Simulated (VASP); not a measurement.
# Te4W (P-43m) in VASP: single point with PBE

Aim: the single point of Te4W with PBE.

Everything below comes from runs of VASP 6.6.1. Logs are shortened: lines on timing, memory, paths and dates and some standing lists are left out, and cuts for length are marked.

## (1) The cell of the first run

The structure is cubic, space group P-43m (No. 215). The conventional cell has a = 5.798 Å, b = 5.798 Å, c = 5.798 Å, α = 90.00°, β = 90.00°, γ = 90.00°. Within 3.3 Å of Te (site symmetry 3m) lie 1 W at 2.52 Å. Within 3.3 Å of W (site symmetry -43m) lie 4 Te at 2.52 Å.

The cell was generated, and may not be a known phase.

## (2) Single point, PBE

INCAR reads:

```
PREC     = Accurate       # precision mode
ENCUT    = 500            # plane-wave cutoff, eV
EDIFF    = 1E-6           # SCF threshold, eV
ISMEAR   = 0              # smearing method
SIGMA    = 0.2            # smearing width, eV
LREAL    = False          # projectors in reciprocal space
LASPH    = True           # aspherical terms in the spheres
NELM     = 120            # most SCF steps
ALGO     = Normal         # electronic algorithm
ISIF     = 2              # what is computed and relaxed
LWAVE    = False          # write WAVECAR
LCHARG   = False          # write CHGCAR
GGA      = PE             # functional
NBANDS   = 27             # bands
GGA_COMPAT= False
```

KPOINTS reads:

```
Automatic mesh
0
Gamma
  3 3 3
```

POSCAR reads:

```
Te4W
1.0
    5.7983347975      0.0000000000      0.0000000000
    0.0000000000      5.7983347975      0.0000000000
    0.0000000000      0.0000000000      5.7983347975
Te W
4 1
Direct
    0.2513382611      0.2513382611      0.2513382611
    0.7486617389      0.7486617389      0.2513382611
    0.2513382611      0.7486617389      0.7486617389
    0.7486617389      0.2513382611      0.7486617389
    0.0000000000      0.0000000000      0.0000000000
```

Potentials or basis: VASP PAW PBE potentials, release 64 (Te, W_sv).

The run is started by

```sh
$ cat potpaw_PBE.64/Te/POTCAR potpaw_PBE.64/W_sv/POTCAR > POTCAR
$ mpirun -np 1 vasp_std > vasp.out
```

OUTCAR:

```text
PREC = Accurate
   ENCUT = 500
   EDIFF = 1E-6
   ISMEAR = 0
   LREAL = False
   LASPH = True
   NELM = 120
   ISIF = 2
   GGA = PE

 ion  position               nearest neighbor table
   1  0.251  0.251  0.251-   5 2.52
   2  0.749  0.749  0.251-   5 2.52
   3  0.251  0.749  0.749-   5 2.52
   4  0.749  0.251  0.749-   5 2.52
   5  0.000  0.000  0.000-   1 2.52   2 2.52   3 2.52   4 2.52

  LATTYP: Found a simple cubic cell.
 ALAT       =     5.7983347975

  Lattice vectors:

 A1 = (   5.7983347975,   0.0000000000,   0.0000000000)
 A2 = (   0.0000000000,   5.7983347975,   0.0000000000)
 A3 = (   0.0000000000,   0.0000000000,   5.7983347975)

Analysis of symmetry for initial positions (statically):
=====================================================================
 Subroutine PRICEL returns:
 Original cell was already a primitive cell.

 Routine SETGRP: Setting up the symmetry group for a
 simple cubic supercell.

 Subroutine GETGRP returns: Found 24 space group operations
 (whereof 24 operations were pure point group operations)
 out of a pool of 48 trial point group operations.

The static configuration has the point symmetry T_d .

Analysis of symmetry for dynamics (positions and initial velocities):
=====================================================================
 Subroutine PRICEL returns:
 Original cell was already a primitive cell.

 Routine SETGRP: Setting up the symmetry group for a
 simple cubic supercell.

 Subroutine GETGRP returns: Found 24 space group operations
 (whereof 24 operations were pure point group operations)
 out of a pool of 48 trial point group operations.

The dynamic configuration has the point symmetry T_d .

 Subroutine INISYM returns: Found 24 space group operations
 (whereof 24 operations are pure point group operations),
 and found     1 'primitive' translations

----------------------------------------------------------------------------------------

                                     Primitive cell

  volume of cell :     194.9440

  direct lattice vectors                    reciprocal lattice vectors
[... 68 lines left out ...]
   LSORBIT =      F    spin-orbit coupling
   LASPH  =      T    aspherical Exc in radial PAW
   ENCUT  =  500.0 eV  36.75 Ry    6.06 a.u.  10.57 10.57 10.57*2*pi/ulx,y,z
   NELM   =    120;   NELMIN=  2; NELMDL= -5     # of ELM steps
   EDIFF  = 0.1E-05   stopping-criterion for ELM
   LREAL  =      F    real-space projection
   EDIFFG = 0.1E-04   stopping-criterion for IOM
   NSW    =      0    number of steps for IOM
   IBRION =     -1    ionic relax: 0-MD 1-quasi-New 2-CG
   NFREE  =      0    steps in history (QN), initial steepest desc. (CG)
   ISIF   =      2    stress and relaxation
   ISYM   =      2    0-nonsym 1-usesym 2-fastsym
   POTIM  = 0.5000    time-step for ionic-motion
   TEBEG  =    0.0;   TEEND  =   0.0 temperature during run
   PSTRESS=    0.0 pullay stress
   NELECT =      38.0000    total number of electrons
   NUPDOWN=      -1.0000    fix difference up-down
   EMIN   =  10.00;   EMAX   =-10.00  energy-range for DOS
   EFERMI =   0.00;   METHOD = LEGACY
   ISMEAR =     0;   SIGMA  =   0.20  broadening in eV -4-tet -1-fermi 0-gaus
   EFERMI_NEDOS =   21; number of points for ismear=-14 and -15
   IALGO  =     38    algorithm
   IMIX   =      4    mixing-type and parameters
     AMIX     =   0.40;   BMIX     =  1.00
     AMIX_MAG =   1.60;   BMIX_MAG =  1.00
  volume/ion in A,a.u.               =      38.99       263.11
  Fermi-wavevector in a.u.,A,eV,Ry     =   0.949218  1.793762 12.259057  0.901015
  Thomas-Fermi vector in A             =   2.077480
   LORBIT       =      0    0 simple, 1 ext, 2 COOP (PROOUT), +10 PAW based schemes
   GGA     = PE    functional components
   LHFCALC =     F    Hartree Fock is set to
   AEXX    =    0.0000 exact exchange contribution
   IVDW    =     0    specifies the selected vdW correction
   LEPSILON=     F    determine dielectric tensor
   LRPA    =     F    only Hartree local field effects (RPA)
 non-spin polarized calculation
 Gauss-broadening in eV      SIGMA  =   0.20
  energy-cutoff  :      500.00
  volume of cell :      194.94
 maximum number of plane-waves:      4957
 NGX is ok and might be reduce to    42

 number of electron      38.0000001 magnetization

 Free energy of the ion-electron system (eV)
  ---------------------------------------------------
  ext. energy  EPLUGINS =         0.00000000
  ---------------------------------------------------
  free energy    TOTEN  =       -23.42899709 eV

  energy without entropy =      -23.27560572  energy(sigma->0) =      -23.35230141

 E-fermi :   3.3378     XC(G=0):  -8.4337

 val. band max:        3.3282678404   @ k =   0.3333   0.3333   0.3333
 cond. band min:       3.4663407944   @ k =   0.3333   0.3333   0.0000
 fundamental gap:      0.1380729540
 Fermi energy:         3.3377652317

 k-point     1 :       0.0000    0.0000    0.0000
  band No.  band energies     occupation
      1     -70.6802      2.00000
      2     -34.9173      2.00000
      3     -34.9173      2.00000
      4     -34.9173      2.00000
      5      -7.9519      2.00000
      6      -6.6051      2.00000
[... 109 lines left out ...]
     26       8.9043      0.00000
     27       9.3309      0.00000

------------------------ aborting loop because EDIFF is reached ----------------------------------------

  FORCE on cell =-STRESS in cart. coord.  units (eV):
  Direction    XX          YY          ZZ          XY          YZ          ZX
  --------------------------------------------------------------------------------------
  -------------------------------------------------------------------------------------
  Total       -0.1659190     -0.1659190     -0.1659190      0.0000000     -0.0000000      0.0000000
  in kB       -1.3636308     -1.3636308     -1.3636308      0.0000000     -0.0000000      0.0000000
  external PRESSURE =      -1.3636308 kB  Pullay stress =       0.0000000 kB

 VOLUME and BASIS-vectors are now :
 -----------------------------------------------------------------------------
  energy-cutoff  :      500.00
  volume of cell :      194.94
      direct lattice vectors                 reciprocal lattice vectors
     5.798334797  0.000000000  0.000000000     0.172463308  0.000000000  0.000000000
     0.000000000  5.798334797  0.000000000     0.000000000  0.172463308  0.000000000
     0.000000000  0.000000000  5.798334797     0.000000000  0.000000000  0.172463308

 POSITION                                       TOTAL-FORCE (eV/Angst)
 -----------------------------------------------------------------------------------
      1.45734      1.45734      1.45734        -0.023499     -0.023499     -0.023499
      4.34099      4.34099      1.45734         0.023499      0.023499     -0.023499
      1.45734      4.34099      4.34099        -0.023499      0.023499      0.023499
      4.34099      1.45734      4.34099         0.023499     -0.023499      0.023499
      0.00000      0.00000      0.00000        -0.000000     -0.000000      0.000000
 -----------------------------------------------------------------------------------
    total drift:                               -0.000000     -0.000000     -0.000000

  FREE ENERGIE OF THE ION-ELECTRON SYSTEM (eV)
  ---------------------------------------------------
  free  energy   TOTEN  =       -23.4289970924 eV

  energy  without entropy=      -23.2756057240  energy(sigma->0) =      -23.35230141
```

It used 29 s of CPU time on 1 thread of Intel Xeon 8481C, on a shared host.

What came out:

| Quantity | Value |
| --- | --- |
| Free energy | -23.4290 eV |
| Pressure | -0.1 GPa |
| Largest force | 0.041 eV/Å |
| Band gap on the k mesh | zero (bands 19 and 20 overlap by 0.46 eV) |

Forces in eV/Å, atoms in the order of the input:
```
Te  -0.023 -0.023 -0.023
Te   0.023  0.023 -0.023
Te  -0.023  0.023  0.023
Te   0.023 -0.023  0.023
W    0.000  0.000  0.000
```

Levels at points of the mesh, in eV from the Fermi level:
```csv
k point,band 15,band 16,band 17,band 18,band 19,band 20,band 21,band 22,band 23,band 24
"(0.00, 0.00, 0.00)",-0.54,-0.54,-0.54,-0.47,-0.47,-0.47,0.81,0.81,2.59,2.59
```

Caveat: the k points lie up to 0.36 Å⁻¹ apart; spin-orbit coupling is left out, which moves the levels of the heavy elements.

The gap in the log of VASP goes by the Fermi energy; the results here count the filled bands.